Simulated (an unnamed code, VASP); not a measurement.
KOs3: VASP beside the unnamed code

File INCAR:

```
SYSTEM = KOs3
PREC = Accurate
ENCUT = 600
EDIFF = 1E-6
ISMEAR = 0
SIGMA = 0.1
LREAL = .False.
LASPH = .True.
NELM = 80
ALGO = Fast
ISIF = 3
LWAVE = .False.
LCHARG = .False.
GGA = PE
IBRION = 2
NSW = 90
EDIFFG = -0.04
```

The input KPOINTS:

```
Automatic mesh
0
Gamma
  3 3 4
  0 0 0
```

File POSCAR:

```
KOs3
1.0
    6.0686906056      0.0000000000      0.0000000000
   -3.0343453028      5.2556402322      0.0000000000
    0.0000000000      0.0000000000      4.8710605633
K Os
2 6
Direct
    0.3333333333      0.6666666667      0.2500000000
    0.6666666667      0.3333333333      0.7500000000
    0.8330000000      0.6660000000      0.2500000000
    0.1670000000      0.8330000000      0.7500000000
    0.3340000000      0.1670000000      0.2500000000
    0.1670000000      0.3340000000      0.7500000000
    0.8330000000      0.1670000000      0.2500000000
    0.6660000000      0.8330000000      0.7500000000
```

Input for the unnamed code:

```yaml
crystal:
  lattice:
    - [6.0686906056, 0.0, 0.0]
    - [-3.0343453028, 5.2556402322, 0.0]
    - [0.0, 0.0, 4.8710605633]
  atoms:
    - { symbol: K, position: [0.3333333333, 0.6666666667, 0.25] }
    - { symbol: K, position: [0.6666666667, 0.3333333333, 0.75] }
    - { symbol: Os, position: [0.833, 0.666, 0.25] }
    - { symbol: Os, position: [0.167, 0.833, 0.75] }
    - { symbol: Os, position: [0.334, 0.167, 0.25] }
    - { symbol: Os, position: [0.167, 0.334, 0.75] }
    - { symbol: Os, position: [0.833, 0.167, 0.25] }
    - { symbol: Os, position: [0.666, 0.833, 0.75] }
basis:
  ecutwfc: 420
kpoints:
  mp_grid: { grid: [3, 3, 4] }
hamiltonian:
  xc: pbe
scf:
  occupations: { method: gaussian, width: 0.1 }
  lower_state_search: "off"
output:
  forces: true
  stress: true
  eigenvalues: true
relax:
  adjacent_minimum: "off"
  f_tol: 0.04
  max_steps: 70
  cell: { stress_tol: 0.4 }
```

Alike in both runs: task relaxation of cell and atoms; functional PBE; k mesh 3 × 3 × 4; occupations gaussian, width 0.1 eV; no spin polarisation.

|  | VASP | unnamed code |
| --- | --- | --- |
| version | VASP 6.6.1 | unnamed code |
| potentials or method | VASP PAW PBE potentials, release 64 (K_sv, Os) | scalar-relativistic, plane waves, PAW |
| plane-wave cutoff (eV) | 600 | 420 |
| valence electrons in the cell | 66 | 114 |

```tsv
	VASP	unnamed code	unnamed code less VASP
gap on the k mesh at the Fermi level, each at its own relaxed structure (eV)	none	none	-
relaxed volume (Å³/atom)	26.95	26.87	-0.080
relaxed length of the cell vector where the two differ most in proportion (Å)	7.576	7.566	-0.0100
```

A gap of «none» marks a metal or a gap that the smearing closes. VASP's potentials hold 66 valence electrons a cell and the unnamed code's 114, so a difference there can come from the potentials and not from the codes.

The k mesh is coarse, so the values compare programs but aren't converged. Spin-orbit coupling is off throughout. Noted on VASP's run: the volume moved by over 15 %.

Run times:

|  | VASP | unnamed code |
| --- | --- | --- |
| wall time | not given | 78 s |
| run on | 1 core | 1 thread |
| processor | Intel Xeon 6975P-C (Granite Rapids) | Intel Xeon 6975P-C (Granite Rapids) |
| launch command | `mpirun -np 1 vasp_std > vasp.out` | `dft run input.yaml --threads 1 --pin off --max-ram 2560MiB --backend cpu --events-out ev --progress --plain --runs-dir out` |

Each run was timed once on a shared host, so it is rough. The unnamed code's time covers its whole relaxation, of 17 steps. The unnamed code was a development build. These times show the scale of the cost.
